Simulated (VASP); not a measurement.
# ZrB2Ru (Amm2) in VASP: single point with PBEsol

Aim: the single point of ZrB2Ru with PBEsol.

All numbers are computed with VASP 6.6.1; they aren't measurements. Logs are shortened: lines on timing, memory, paths and dates and some standing lists are left out, and cuts for length are marked.

### 1 The cell of the first run

Symmetry: Amm2, No. 38, orthorhombic system. Conventional cell: a = 3.008 Å, b = 3.272 Å, c = 8.617 Å, α = 90.00°, β = 90.00°, γ = 90.00°. Within 3.0 Å of Zr (site symmetry mm2) lie 7 B at 2.28 to 2.73 Å and 6 Ru at 2.87 to 2.91 Å. Ru (site symmetry mm2) has 7 B at 2.17 to 2.88 Å and 4 Zr at 2.87 Å within 2.9 Å. B (site symmetry mm2) has 2 B at 1.59 Å within 2.1 Å. Within 2.1 Å of B (site symmetry mm2) lie 2 B at 1.59 Å.

### 2 Single point, PBEsol (Nb replaced by Ru, lengths x 0.979, strained)

The input, INCAR:

```
SYSTEM = ZrB2Ru
ALGO = Normal ; EDIFF = 1E-6
ENCUT = 520 ; GGA = PS
ISIF = 2 ; ISMEAR = 0
LASPH = .TRUE. ; LCHARG = .FALSE.
LREAL = .FALSE. ; LWAVE = .FALSE.
NBANDS = 24 ; NELM = 100
PREC = Accurate ; SIGMA = 0.1
```

The input, KPOINTS:

```
k-points
0
G
  6 6 6
  0 0 0
```

The input, POSCAR:

```
ZrB2Ru
1.0
    3.0084595521      0.0000000000      0.0000000000
    0.0000000000      1.6362279667      4.3086660616
    0.0000000000     -1.6362279667      4.3086660616
Zr Ru B
1 1 2
Direct
    0.0000000000      0.1491002351      0.1491002351
    0.5000000000      0.8598974313      0.8598974313
    0.5000000000      0.5255004956      0.5255004956
    0.0000000000      0.4655008380      0.4655008380
```

Potentials or basis: VASP PAW PBE potentials, release 64 (Zr_sv, Ru_pv, B).

The run is started by

```sh
$ cat potpaw_PBE.64/Zr_sv/POTCAR potpaw_PBE.64/Ru_pv/POTCAR potpaw_PBE.64/B/POTCAR > POTCAR
$ mpirun -np 1 vasp_std > vasp.out
```

OUTCAR:

```text
SYSTEM = ZrB2Ru
   EDIFF = 1E-6
   ENCUT = 520
   GGA = PS
   ISIF = 2
   ISMEAR = 0
   LASPH = .TRUE.
   LREAL = .FALSE.
   NELM = 100
   PREC = Accurate

 ion  position               nearest neighbor table
   1  0.000  0.149  0.149-   4 2.28   4 2.28   3 2.46   3 2.46   3 2.46   3 2.46   4 2.73   2 2.87
                             2 2.87   2 2.87   2 2.87   2 2.91   2 2.91
   2  0.500  0.860  0.860-   3 2.17   3 2.17   4 2.40   4 2.40   4 2.40   4 2.40   1 2.87   1 2.87
                             1 2.87   1 2.87   1 2.91   1 2.91
   3  0.500  0.526  0.526-   4 1.59   4 1.59   2 2.17   2 2.17   1 2.46   1 2.46   1 2.46   1 2.46

   4  0.000  0.466  0.466-   3 1.59   3 1.59   1 2.28   1 2.28   2 2.40   2 2.40   2 2.40   2 2.40
                             1 2.73

  LATTYP: Found a base centered orthorhombic cell.
 ALAT       =     3.2724559334
 B/A-ratio  =     2.6332920285
 C/A-ratio  =     0.9193277506

  Lattice vectors:

 A1 = (   0.0000000000,   1.6362279667,  -4.3086660616)
 A2 = (   0.0000000000,   1.6362279667,   4.3086660616)
 A3 = (   3.0084595521,   0.0000000000,   0.0000000000)

Analysis of symmetry for initial positions (statically):
=====================================================================
 Subroutine PRICEL returns:
 Original cell was already a primitive cell.

 Routine SETGRP: Setting up the symmetry group for a
 base centered orthorhombic supercell.

 Subroutine GETGRP returns: Found  4 space group operations
 (whereof  4 operations were pure point group operations)
 out of a pool of  8 trial point group operations.

The static configuration has the point symmetry C_2v.

Analysis of symmetry for dynamics (positions and initial velocities):
=====================================================================
 Subroutine PRICEL returns:
 Original cell was already a primitive cell.

 Routine SETGRP: Setting up the symmetry group for a
 base centered orthorhombic supercell.

 Subroutine GETGRP returns: Found  4 space group operations
 (whereof  4 operations were pure point group operations)
 out of a pool of  8 trial point group operations.

The dynamic configuration has the point symmetry C_2v.

 Subroutine INISYM returns: Found  4 space group operations
 (whereof  4 operations are pure point group operations),
 and found     1 'primitive' translations

----------------------------------------------------------------------------------------

                                     Primitive cell

  volume of cell :      42.4190

  direct lattice vectors                    reciprocal lattice vectors
     3.008459552  0.000000000  0.000000000     0.332396026  0.000000000  0.000000000
     0.000000000  1.636227967  4.308666062     0.000000000  0.305580891  0.116045197
     0.000000000 -1.636227967  4.308666062     0.000000000 -0.305580891  0.116045197

  length of vectors
     3.008459552  4.608887630  4.608887630     0.332396026  0.326873322  0.326873322

  position of ions in fractional coordinates (direct lattice)
     0.000000000  0.149100235  0.149100235
     0.500000000  0.859897431  0.859897431
     0.500000000  0.525500496  0.525500496
     0.000000000  0.465500838  0.465500838

  ion indices of the primitive-cell ions
   primitive index   ion index
                 1           1
                 2           2
                 3           3
                 4           4

----------------------------------------------------------------------------------------

 KPOINTS: k-points

Automatic generation of k-mesh.
 Grid dimensions read from file:
 generate k-points for:    6    6    6

 Generating k-lattice:

  Cartesian coordinates                     Fractional coordinates (reciprocal lattice)
     0.055399338  0.000000000  0.000000000     0.166666667  0.000000000  0.000000000
     0.000000000  0.050930149  0.019340866     0.000000000  0.166666667  0.000000000
     0.000000000 -0.050930149  0.019340866     0.000000000  0.000000000  0.166666667

  Length of vectors
     0.055399338  0.054478887  0.054478887

  Shift w.r.t. Gamma in fractional coordinates (k-lattice)
     0.000000000  0.000000000  0.000000000

 Subroutine IBZKPT returns following result:
 ===========================================

 Found     52 irreducible k-points:

 Following reciprocal coordinates:
            Coordinates               Weight
  0.000000  0.000000  0.000000      1.000000
  0.166667  0.000000  0.000000      2.000000
  0.333333  0.000000  0.000000      2.000000
  0.500000  0.000000  0.000000      1.000000
  0.000000  0.166667 -0.000000      4.000000
  0.166667  0.166667 -0.000000      8.000000
[... 16 lines left out ...]
  0.333333  0.333333  0.166667      8.000000
  0.500000  0.333333  0.166667      4.000000
 [... further k-points ...]
   k-points           NKPTS =     52   k-points in BZ     NKDIM =     52   number of bands    NBANDS=     24
   number of dos      NEDOS =    301   number of ions     NIONS =      4
   total plane-waves  NPLWV =  31104
   dimension x,y,z NGX =    24 NGY =   36 NGZ =   36
   dimension x,y,z NGXF=    48 NGYF=   72 NGZF=   72
   ions per type =               1   1   2
   NGX,Y,Z   is equivalent  to a cutoff of  13.26, 12.99, 12.99 a.u.
   NGXF,Y,Z  is equivalent  to a cutoff of  26.52, 25.97, 25.97 a.u.
 SYSTEM =  ZrB2Ru
   PREC   = accura    normal or accurate (medium, high low for compatibility)
   ISTART =      0    job   : 0-new  1-cont  2-samecut
   ICHARG =      2    charge: 1-file 2-atom 10-const
   ISPIN  =      1    spin polarized calculation?
   LNONCOLLINEAR =      F non collinear calculations
   LSORBIT =      F    spin-orbit coupling
   LASPH  =      T    aspherical Exc in radial PAW
   ENCUT  =  520.0 eV  38.22 Ry    6.18 a.u.   5.59  8.57  8.57*2*pi/ulx,y,z
   NELM   =    100;   NELMIN=  2; NELMDL= -5     # of ELM steps
   EDIFF  = 0.1E-05   stopping-criterion for ELM
   LREAL  =      F    real-space projection
   EDIFFG = 0.1E-04   stopping-criterion for IOM
   NSW    =      0    number of steps for IOM
   IBRION =     -1    ionic relax: 0-MD 1-quasi-New 2-CG
   NFREE  =      0    steps in history (QN), initial steepest desc. (CG)
   ISIF   =      2    stress and relaxation
   ISYM   =      2    0-nonsym 1-usesym 2-fastsym
   POTIM  = 0.5000    time-step for ionic-motion
   TEBEG  =    0.0;   TEEND  =   0.0 temperature during run
   PSTRESS=    0.0 pullay stress
   NELECT =      32.0000    total number of electrons
   NUPDOWN=      -1.0000    fix difference up-down
   EMIN   =  10.00;   EMAX   =-10.00  energy-range for DOS
   EFERMI =   0.00;   METHOD = LEGACY
   ISMEAR =     0;   SIGMA  =   0.10  broadening in eV -4-tet -1-fermi 0-gaus
   EFERMI_NEDOS =   21; number of points for ismear=-14 and -15
   IALGO  =     38    algorithm
   IMIX   =      4    mixing-type and parameters
     AMIX     =   0.40;   BMIX     =  1.00
     AMIX_MAG =   1.60;   BMIX_MAG =  1.00
  volume/ion in A,a.u.               =      10.60        71.56
  Fermi-wavevector in a.u.,A,eV,Ry     =   1.490291  2.816243 30.218113  2.220969
  Thomas-Fermi vector in A             =   2.603092
   LORBIT       =      0    0 simple, 1 ext, 2 COOP (PROOUT), +10 PAW based schemes
   GGA     = PS    functional components
   LHFCALC =     F    Hartree Fock is set to
   AEXX    =    0.0000 exact exchange contribution
   IVDW    =     0    specifies the selected vdW correction
   LEPSILON=     F    determine dielectric tensor
   LRPA    =     F    only Hartree local field effects (RPA)
 non-spin polarized calculation
 Gauss-broadening in eV      SIGMA  =   0.10
  energy-cutoff  :      520.00
  volume of cell :       42.42
 maximum number of plane-waves:      1158
 NGX is ok and might be reduce to    24
   NGX = 11   NGY = 17   NGZ = 17

 number of electron      32.0000000 magnetization

 Free energy of the ion-electron system (eV)
  ---------------------------------------------------
  ext. energy  EPLUGINS =         0.00000000
  ---------------------------------------------------
  free energy    TOTEN  =       -34.93693657 eV

  energy without entropy =      -34.92783744  energy(sigma->0) =      -34.93238700

 E-fermi :  11.6250     XC(G=0): -13.2410

 val. band max:       11.6104342301   @ k =   0.5000   0.5000   0.3333
 cond. band min:      11.6615117519   @ k =   0.1667   0.1667   0.1667
 fundamental gap:      0.0510775218
 Fermi energy:        11.6249582273

 k-point     1 :       0.0000    0.0000    0.0000
  band No.  band energies     occupation
      1     -36.6029      2.00000
      2     -31.2240      2.00000
      3     -31.1857      2.00000
      4     -31.1360      2.00000
      5     -14.9444      2.00000
      6     -14.6137      2.00000
[... 16 lines left out ...]
     23      19.6600      0.00000
     24      19.8424      0.00000

 k-point     2 :       0.1667    0.0000    0.0000
  band No.  band energies     occupation
      1     -36.5775      2.00000
      2     -31.2185      2.00000
      3     -31.1818      2.00000
      4     -31.1807      2.00000
      5     -14.9204      2.00000
      6     -14.5837      2.00000
[... 16 lines left out ...]
     23      19.2259      0.00000
     24      19.9152      0.00000

 k-point     3 :       0.3333    0.0000    0.0000
  band No.  band energies     occupation
      1     -36.5262      2.00000
      2     -31.2726      2.00000
      3     -31.2071      2.00000
      4     -31.1709      2.00000
      5     -15.0638      2.00000
      6     -14.8688      2.00000
[... 16 lines left out ...]
     23      18.1516      0.00000
     24      19.1695      0.00000
[... 514 lines left out ...]
 k-point    23 :       0.3333    0.3333    0.1667
  band No.  band energies     occupation
      1     -36.5143      2.00000
      2     -31.2743      2.00000
      3     -31.2050      2.00000
      4     -31.1924      2.00000
      5     -15.0320      2.00000
      6     -14.8623      2.00000
[... 16 lines left out ...]
     23      18.8352      0.00000
     24      19.9266      0.00000

 k-point    24 :       0.5000    0.3333    0.1667
  band No.  band energies     occupation
      1     -36.4870      2.00000
      2     -31.3202      2.00000
      3     -31.2013      2.00000
      4     -31.1877      2.00000
      5     -15.2636      2.00000
      6     -14.8303      2.00000
[... 16 lines left out ...]
     23      18.9450      0.00000
     24      20.9075      0.00000

 [... further k-points ...]
[... 5 lines left out ...]
  --------------------------------------------------------------------------------------
  -------------------------------------------------------------------------------------
  Total        7.2377577      5.8581759      4.6349173      0.0000000      0.0000000      0.0000000
  in kB      273.3718551    221.2647187    175.0619475      0.0000000      0.0000000      0.0000000
  external PRESSURE =     223.2328405 kB  Pullay stress =       0.0000000 kB

 VOLUME and BASIS-vectors are now :
 -----------------------------------------------------------------------------
  energy-cutoff  :      520.00
  volume of cell :       42.42
      direct lattice vectors                 reciprocal lattice vectors
     3.008459552  0.000000000  0.000000000     0.332396026  0.000000000  0.000000000
     0.000000000  1.636227967  4.308666062     0.000000000  0.305580891  0.116045197
     0.000000000 -1.636227967  4.308666062     0.000000000 -0.305580891  0.116045197

 POSITION                                       TOTAL-FORCE (eV/Angst)
 -----------------------------------------------------------------------------------
      0.00000      0.00000      1.28485         0.000000      0.000000      1.209711
      1.50423      0.00000      7.41002         0.000000      0.000000      0.708951
      1.50423      0.00000      4.52841         0.000000      0.000000      1.841136
      0.00000      0.00000      4.01138         0.000000      0.000000     -3.759797
 -----------------------------------------------------------------------------------
    total drift:                                0.000000      0.000000     -0.000027

  FREE ENERGIE OF THE ION-ELECTRON SYSTEM (eV)
  ---------------------------------------------------
  free  energy   TOTEN  =       -34.9369365666 eV

  energy  without entropy=      -34.9278374350  energy(sigma->0) =      -34.93238700
```

It took 30 s on 1 thread of Intel Xeon Platinum 8488C (Sapphire Rapids), shared host; peak memory 0.21 GiB.

What came out:

```yaml
Free_energy: -34.9369 eV
Pressure: 22.3 GPa
Largest_force: 3.760 eV/Å
Band_gap_on_the_k_mesh: zero (band 16 reaches 12.51 eV, above the bottom of band 17 at 10.85 eV)
```

Forces on the atoms (eV/Å):
```
Zr   0.000  0.000  1.210
Ru   0.000  0.000  0.709
B    0.000  0.000  1.841
B    0.000  0.000 -3.760
```

Caveat: the cell differs from its parent crystal (Nb replaced by Ru, lengths x 0.979, strained); the PAW data sets were made with another functional, which shifts forces and pressure a little.
